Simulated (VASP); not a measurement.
Set up this calculation in VASP 6.6.1, as the native input.

- Task: single point
- Functional: PBE
- Potentials or basis: VASP PAW PBE potentials, release 64 (Si, Ir, Pt)
- Cutoff: 500 eV
- k mesh: 4 × 4 × 4
- Occupations: gaussian, width 0.1 eV
- Spin: no spin polarisation
- Dipole correction: no
- Further INCAR settings: ALGO = Normal; EDIFF = 1e-06; NBANDS = 26

The structure of Si4IrPt lies in POSCAR:

```
Si4IrPt
1.0
    0.0000000000      3.6771146100      3.6771146100
    3.6771146100      0.0000000000      3.6771146100
    3.6771146100      3.6771146100      0.0000000000
Si Ir Pt
4 1 1
Direct
    0.3750000000      0.3750000000      0.8750000000
    0.3750000000      0.8750000000      0.3750000000
    0.8750000000      0.3750000000      0.3750000000
    0.3750000000      0.3750000000      0.3750000000
    0.0000000000      0.0000000000      0.0000000000
    0.7500000000      0.7500000000      0.7500000000
```

The cell was generated, and may not be a known phase.

These files were run (other wordings do the same):

INCAR

```
SYSTEM = Si4IrPt
PREC = Accurate
ENCUT = 500
EDIFF = 1E-6
ISMEAR = 0
SIGMA = 0.1
LREAL = .False.
LASPH = .True.
NELM = 120
ALGO = Normal
ISIF = 2
LWAVE = .False.
LCHARG = .False.
GGA = PE
NBANDS = 26
GGA_COMPAT = .False.
```

KPOINTS

```
regular mesh
0
Gamma
  4 4 4
  0 0 0
```

Potentials or basis: VASP PAW PBE potentials, release 64 (Si, Ir, Pt).

Command:

```console
$ cat potpaw_PBE.64/Si/POTCAR potpaw_PBE.64/Ir/POTCAR potpaw_PBE.64/Pt/POTCAR > POTCAR
$ mpirun -np 1 vasp_std > vasp.out
```

It gave:

```
Pressure               : -15.7 GPa
Band gap on the k mesh : zero (an odd number of electrons rules out a gap without spin polarisation)
```

Caveat: the k points lie up to 0.37 Å⁻¹ apart, too coarse for converged energies and pressures of a metal; spin-orbit coupling is left out, which moves the levels of the heavy elements; an odd number of electrons without spin polarisation forces a metal; a magnetic or distorted state may lie lower.

Wall time 29 s on 1 thread of Intel(R) Xeon(R) Processor (Emerald Rapids), on a shared host, peak memory 0.24 GiB.
